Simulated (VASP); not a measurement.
Runs of VASP 6.6.1 on Pt. The structure is that of space group Im-3m (No. 229), or close to it. The cells are those of the table. This isn't the form of Pt at room conditions, which is fcc.

| task | level | potentials or basis | spin | cell | k mesh | cutoff (eV) | grid for exact exchange (PRECFOCK) | share of exact exchange | screening parameter | gap on the mesh (eV) | pressure (GPa) | relaxed volume (Å³/atom) |
| --- | --- | --- | --- | --- | --- | --- | --- | --- | --- | --- | --- | --- |
| single point | r2SCAN | VASP PAW PBE potentials, release 64 (Pt_sv_GW) | non-collinear, zero start, SOC | a = 2.744 Å, angles 109.5°, 1 atom | 9 × 9 × 9 | 630 | - | - | - | - | -6.0 | - |
| single point | HSE06 | VASP PAW PBE potentials, release 64 (Pt_sv_GW) | off | a = 2.688 Å, angles 109.5°, 1 atom | 8 × 8 × 8 | 430 | Normal | 0.25 | 0.2079 1/Å | none | (a) | - |
| relaxation of cell and atoms | PBE-based screened hybrid with 25 % exact exchange | VASP PAW PBE potentials, release 64 (Pt) | off | relaxed from a = 2.744 Å, angles 109.5°, 1 atom | 6 × 6 × 6 | 600 | Normal | 0.25 | 0.3 1/Å | none | -0.1 | 15.39 |
| relaxation of cell and atoms | HSE06 | VASP PAW PBE potentials, release 64 (Pt) | off | relaxed from a = 2.744 Å, angles 109.5°, 1 atom | 6 × 6 × 6 | 600 | Normal | 0.25 | 0.2079 1/Å | none | 0.0 | 15.35 |
| single point | PBE0 | VASP PAW PBE potentials, release 64 (Pt) | off | a = 2.688 Å, angles 109.5°, 1 atom | 8 × 8 × 8 | 520 | Normal | 0.25 | - | none | (b) | - |

Alike in all rows: smearing fermi-dirac 0.05 eV.

Problem. Fill in the values left out.

Solution. (a) 6.4; (b) 9.0.

Caveats: some runs use coarse meshes; the PAW data sets were made with another functional, which shifts forces and pressure a little; spin-orbit coupling is left out, which moves the levels of the heavy elements (at least some runs); the cell stands under pressure (at least some runs); the cell stands under tension (at least some runs).

A k mesh can miss the band edges, and rows without SOC leave out spin-orbit coupling on Pt.

A gap of «none» marks levels without a gap at the run's occupations.

The runs don't all hold the same shells in valence.

Timing: 5 timed runs behind this needed 10 to 62 min of wall time each (median 50 min), on one MPI rank of various AMD EPYC and Intel Xeon processors. Of these: r2SCAN single point with spin-orbit coupling, 10 min; HSE06 single point, 20 min; PBE0 single point, 50 min; HSE06 cell relaxation, 62 min. Launch command of the longest: `mpirun -np 1 vasp_std > vasp.out`. The times give a sense of scale, and aren't a controlled comparison. The hosts were shared with other jobs.
